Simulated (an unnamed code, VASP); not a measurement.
## Fe: VASP beside the unnamed code

INCAR

```
  ALGO = Normal
  EDIFF = 1E-7
  EDIFFG = -0.005
  ENCUT = 600
  GGA = PE
  IBRION = 2
  ISIF = 3
  ISMEAR = -1
  ISPIN = 2
  LASPH = T
  LCHARG = F
  LMAXMIX = 4
  LORBIT = 11
  LREAL = F
  LWAVE = F
  MAGMOM = 2.5
  NELM = 150
  NSW = 60
  PREC = Accurate
  SIGMA = 0.1
```

KPOINTS

```
k-points
0
Gamma
  21 21 21
```

The input POSCAR:

```
Fe
1.0
   -1.4163059443      1.4163059443      1.4163059443
    1.4163059443     -1.4163059443      1.4163059443
    1.4163059443      1.4163059443     -1.4163059443
Fe
1
Direct
    0.0000000000      0.0000000000      0.0000000000
```

Input for the unnamed code:

```yaml
crystal:
  lattice:
    - [-1.4163059443, 1.4163059443, 1.4163059443]
    - [1.4163059443, -1.4163059443, 1.4163059443]
    - [1.4163059443, 1.4163059443, -1.4163059443]
  atoms:
    - { symbol: Fe, position: [0.0, 0.0, 0.0], spin: 2.5 }
magnetization:
  spin_polarized: true
kpoints:
  mp_grid: { grid: [21, 21, 21] }
scf:
  occupations: { method: fermi_dirac, width: 0.1 }
hamiltonian:
  xc: pbe
  pseudopotentials: { kind: paw }
output:
  forces: true
  stress: true
relax:
  f_tol: 0.005
  max_steps: 40
  cell: {}
```

Alike in both runs: task relaxation of cell and atoms; functional PBE; k mesh 21 × 21 × 21; occupations fermi-dirac, width 0.1 eV; collinear spin.

|  | VASP | unnamed code |
| --- | --- | --- |
| version | VASP 6.6.1 | unnamed code |
| potentials or method | VASP PAW PBE potentials, release 64 (Fe) | PAW with the unnamed code's default frozen-core files, scalar-relativistic |
| plane-wave cutoff (eV) | 600 | 420 |
| valence electrons in the cell | 8 | 16 |

```csv
,VASP,unnamed code,unnamed code less VASP
net moment per atom (μB),2.17,2.15,-0.017
size of the moment on the site where the two differ most (μB),2.17,2.20,+0.032
relaxed volume (Å³/atom),11.34,11.35,+0.010
relaxed length of the cell vector where the two differ most in proportion (Å),2.451,2.452,+0.0008
```

Site moments also hang on the region over which each program counts them. VASP's potentials hold 8 valence electrons a cell and the unnamed code's 16, so a difference there can come from the potentials and not from the codes.

Time and hardware:

- unnamed code: 20 s of wall time on 1 thread of an Arm Neoverse V2, started by `dft run input.yaml --threads 1 --pin off --max-ram 3072MiB --backend cpu --events-out ev --progress --plain --runs-dir out`.

Each time is that of a single run on a host shared with other jobs, which can slow it. The unnamed code's time covers its whole relaxation, of 4 steps. The unnamed code was a development build.
